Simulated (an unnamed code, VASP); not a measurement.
# Two plane-wave programs on NaEuC4

```
Na Eu C
1.0
     0.00000    3.33841    3.33841
     3.33841    0.00000    3.33841
     3.33841    3.33841    0.00000
Na Eu C
1 1 4
Direct
  0.50000 0.50000 0.50000
  0.25000 0.25000 0.25000
  0.91714 0.91714 0.24857
  0.91714 0.24857 0.91714
  0.24857 0.91714 0.91714
  0.91714 0.91714 0.91714
```

Change from the starting cell: species swapped into the MnBe4Al type (F-43m, No. 216).

Alike in both runs: functional PBE; k mesh 10 × 10 × 10; occupations gaussian, width 0.1 eV; collinear spin.

The unnamed code relaxed the structure, and its values are those at the end. VASP's run is a single point on that final structure, the one shown.

```csv
,VASP,unnamed code
version,VASP 6.6.1,unnamed code
potentials or method,"VASP PAW PBE potentials, release 64 (Na_sv, Eu, C)","scalar-relativistic, plane waves, PAW"
plane-wave cutoff (eV),1130,420
valence electrons in the cell,42,42
```

The unnamed code gave:

* gap on the k mesh at the Fermi level (eV): none
* pressure (GPa): 0.0
* rms of the force components (eV/Å): 0.004
* net moment per atom (μB): 1.00
* size of the moment on the site where the two differ most (μB): 6.42

What did VASP give for the same quantities?

gap on the k mesh at the Fermi level (eV): none; pressure (GPa): 0.2; rms of the force components (eV/Å): 0.044; net moment per atom (μB): 1.00; size of the moment on the site where the two differ most (μB): 6.33.

Site moments also hang on the region over which each program counts them. A gap of «none» marks a metal or a gap that the smearing closes. With one functional, cell and mesh, what is left measures potentials, basis and numerics. The unnamed code's warnings: given moment on shells.

Neither program's run includes spin-orbit coupling.

How long it took:

|  | unnamed code | VASP |
| --- | --- | --- |
| wall time | 102 s | not given |
| run on | 1 thread | 1 core |
| processor | Arm Neoverse V2 | Intel Xeon 6975P-C (Granite Rapids) |
| launch command | `dft run input.yaml --threads 1 --pin off --max-ram 2560MiB --backend cpu --events-out ev --progress --plain --runs-dir out` | `mpirun -np 1 vasp_std > vasp.out` |

Each run was timed once on a host shared with other jobs, which can slow it. The unnamed code's time covers its whole relaxation, of 4 steps. The unnamed code was a development build.
